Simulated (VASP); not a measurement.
The system is BiSbS4.

```
Sb Bi S
1.0
     2.30874    1.33295    7.55642
    -2.30874    1.33295    7.55642
     0.00000   -2.66591    7.55642
Sb Bi S
1 1 4
Direct
  0.50000 0.50000 0.50000
  0.00000 0.00000 0.00000
  0.37220 0.37220 0.37220
  0.87834 0.87834 0.87834
  0.12166 0.12166 0.12166
  0.62780 0.62780 0.62780
```

The cell was generated, and may not be a known phase.

```yaml
Program: VASP 6.6.1
Task: relaxation of cell and atoms
Functional: PBE
Potentials_or_basis: VASP PAW PBE potentials, release 64 (Sb, Bi_d, S)
Cutoff: 500 eV
k_mesh: 3 × 3 × 3
Occupations: gaussian, width 0.15 eV
Spin: no spin polarisation
```

At the start: pressure 4.0 GPa; volume 23.25 Å³/atom.

Q: How do energy, volume and symmetry change on relaxing?

A: Over 10 steps the energy falls by 50.4 meV/atom and the volume is 24.37 Å³/atom (+4.8 %); space group R-3m (No. 166, to 0.1 Å) before and after.

Step by step:
| step | energy change (eV) | largest force (eV/Å) | pressure (GPa) | volume (Å³) |
| --- | --- | --- | --- | --- |
| 1 | 0.0000 | 0.6753 | 3.97 | 139.53 |
| 2 | -0.1452 | 0.4860 | -1.53 | 151.48 |
| 3 | -0.1508 | 0.5183 | -0.74 | 149.41 |
| 4 | -0.1956 | 0.4776 | -0.59 | 148.64 |
| 5 | -0.2843 | 0.2746 | 0.01 | 146.35 |
| 6 | -0.2020 | 0.5485 | 2.04 | 141.80 |
| 7 | -0.2995 | 0.1197 | 0.42 | 145.17 |
| 8 | -0.2998 | 0.0923 | 0.49 | 144.99 |
| 9 | -0.2992 | 0.0575 | -0.60 | 147.58 |
| 10 | -0.3026 | 0.0380 | -0.04 | 146.21 |

Final structure:
```
Sb Bi S
1.0
     2.32698    1.34348    7.79457
    -2.32698    1.34348    7.79457
     0.00000   -2.68697    7.79457
Sb Bi S
1 1 4
Cartesian
  0.0000 0.0000 11.6919
  0.0000 0.0000 0.0000
  0.0000 0.0000 8.9069
  0.0000 0.0000 20.3912
  0.0000 0.0000 2.9925
  0.0000 0.0000 14.4768
```

Caveat: the k points lie up to 0.53 Å⁻¹ apart in the final cell; the relaxation stopped at a loose force limit of 0.08 eV/Å, so its end isn't a converged minimum.

The PBE cell relaxation behind this (6 atoms in its input) needed 8.3 min (wall time) on one MPI rank of Intel Xeon 8481C. Launch command: `mpirun -np 1 vasp_std > vasp.out`. The host was shared with other jobs, which can slow a run.
